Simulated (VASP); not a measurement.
A run of VASP 6.6.1 is set up as follows.

Contents of INCAR:

```
SYSTEM = As
PREC     = Accurate       ! precision mode
ENCUT    = 600            ! plane-wave cutoff, eV
EDIFF    = 1E-6           ! SCF threshold, eV
ISMEAR   = -1             ! smearing method
SIGMA    = 0.05           ! smearing width, eV
LREAL    = .FALSE.        ! projectors in reciprocal space
LASPH    = .TRUE.         ! aspherical terms in the spheres
NELM     = 60             ! most SCF steps
ALGO     = Normal         ! electronic algorithm
ISIF     = 3              ! what is computed and relaxed
LWAVE    = .FALSE.        ! write WAVECAR
LCHARG   = .FALSE.        ! write CHGCAR
GGA      = CA             ! functional
IBRION   = 2              ! ionic algorithm
NSW      = 100            ! ionic steps
EDIFFG   = -0.005         ! ionic threshold
```

Contents of KPOINTS:

```
regular mesh
0
G
  11 11 11
  0 0 0
```

File POSCAR:

```
As
1.0
    1.8424025153      1.0637115881      3.4423263150
   -1.8424025153      1.0637115881      3.4423263150
    0.0000000000     -2.1274231763      3.4423263150
As
2
Direct
    0.7740000000      0.7740000000      0.7740000000
    0.2260000000      0.2260000000      0.2260000000
```

Potentials or basis: VASP PAW LDA potentials, release 64 (As).

Command:

```console
$ cat potpaw_LDA.64/As/POTCAR > POTCAR
$ mpirun -np 1 vasp_std > vasp.out
```

Estimate the band gap on the k mesh.

zero (bands 5 and 6 overlap by 0.21 eV).

Estimate the space group after relaxing (to 0.1 Å).

R-3m (No. 166).

Forces on the atoms (eV/Å):
```
As   0.000  0.000  0.005
As   0.000  0.000 -0.005
```

Cost: the LDA cell relaxation behind this (2 atoms in its input) took 87 s on one MPI rank of Intel Xeon 6975P-C (Granite Rapids). The host was shared with other jobs, which can slow a run.
